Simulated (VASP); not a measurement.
**Li2Sn: relaxation of cell and atoms with PBE**

Li2Sn:

```
CELL_PARAMETERS angstrom
4.59027 0.00000 0.00000
-2.29514 3.97529 0.00000
0.00000 0.00000 3.15633
ATOMIC_POSITIONS crystal
Li 0.33333 0.66667 0.50000
Li 0.66667 0.33333 0.50000
Sn 0.00000 0.00000 0.00000
```

```json
{
  "Program": "VASP 6.6.1",
  "Task": "relaxation of cell and atoms",
  "Functional": "PBE",
  "Potentials or basis": "VASP PAW PBE potentials, release 64 (Li_sv, Sn_d)",
  "Cutoff": "600 eV",
  "k mesh": "12 × 12 × 14",
  "Occupations": "gaussian, width 0.1 eV",
  "Spin": "no spin polarisation",
  "Dipole correction": "no",
  "Further INCAR settings": "ALGO = Fast; EDIFF = 1e-06; IBRION = 2; EDIFFG = -0.01; NSW = 100; ISIF = 3"
}
```

| Item | Value |
| --- | --- |
| Relaxed volume | 18.81 Å³/atom |
| Relaxed cell | a = 4.665 Å, b = 4.665 Å, c = 2.993 Å, α = 90.00°, β = 90.00°, γ = 120.00° |
| Space group after relaxing (to 0.1 Å) | P6/mmm (No. 191) |
| Energy gained by relaxing | 21.8 meV/atom |
| Ionic steps | 8 |
| Pressure after relaxing | 0.0 GPa |
| Band gap on the k mesh | zero (bands 10 and 11 overlap by 3.86 eV) |

Stress tensor (GPa, compression positive):
```
-0.04  0.00  0.00
 0.00 -0.04  0.00
 0.00  0.00  0.06
```

The path:
```tsv
step	energy change (eV)	largest force (eV/Å)	pressure (GPa)	volume (Å³)
1	0.0000	0.0000	-1.00	57.60
2	-0.0496	0.0000	-0.43	56.57
3	-0.0646	0.0000	0.35	55.78
4	-0.0646	0.0000	0.39	55.74
5	-0.0654	0.0000	0.18	56.14
6	-0.0655	0.0000	-0.12	56.60
7	-0.0655	0.0000	0.06	56.38
8	-0.0655	0.0000	-0.01	56.43
```

Final structure:
```cif
data_structure
_symmetry_space_group_name_H-M 'P 1'
_symmetry_Int_Tables_number 1
_cell_length_a 4.6654
_cell_length_b 4.6654
_cell_length_c 2.9935
_cell_angle_alpha 90.000
_cell_angle_beta 90.000
_cell_angle_gamma 120.000
_cell_volume 56.43
loop_
_atom_site_label
_atom_site_type_symbol
_atom_site_fract_x
_atom_site_fract_y
_atom_site_fract_z
_atom_site_occupancy
Li1 Li 0.33333 0.66667 0.50000 1
Li2 Li 0.66667 0.33333 0.50000 1
Sn1 Sn 0.00000 0.00000 0.00000 1
```

Levels at points of the mesh, in eV from the Fermi level:
```csv
k point,band 8,band 9,band 10,band 11,band 12,band 13
"(0.00, 0.00, 0.00)",-9.09,-0.70,-0.70,1.84,1.84,2.00
"(0.50, 0.00, 0.00)",-8.50,-3.96,-2.11,1.48,7.26,7.92
"(0.00, 0.00, 0.50)",-5.71,-3.69,2.80,2.80,3.97,4.68
"(0.50, 0.00, 0.50)",-4.63,-3.34,-1.53,1.81,1.89,2.93
```

Wall time 26 min on 1 thread of Intel(R) Xeon(R) Platinum 8259CL CPU @ 2.50GHz (Skylake/Cascade Lake), with other jobs on the host, peak memory 0.32 GiB.

Caveat: the cutoff is under 1.25 times the usual one of these potentials, so pressure, stress and relaxed cells hold a basis-set (Pulay) error; spin-orbit coupling is left out, which moves the levels of the heavy elements.
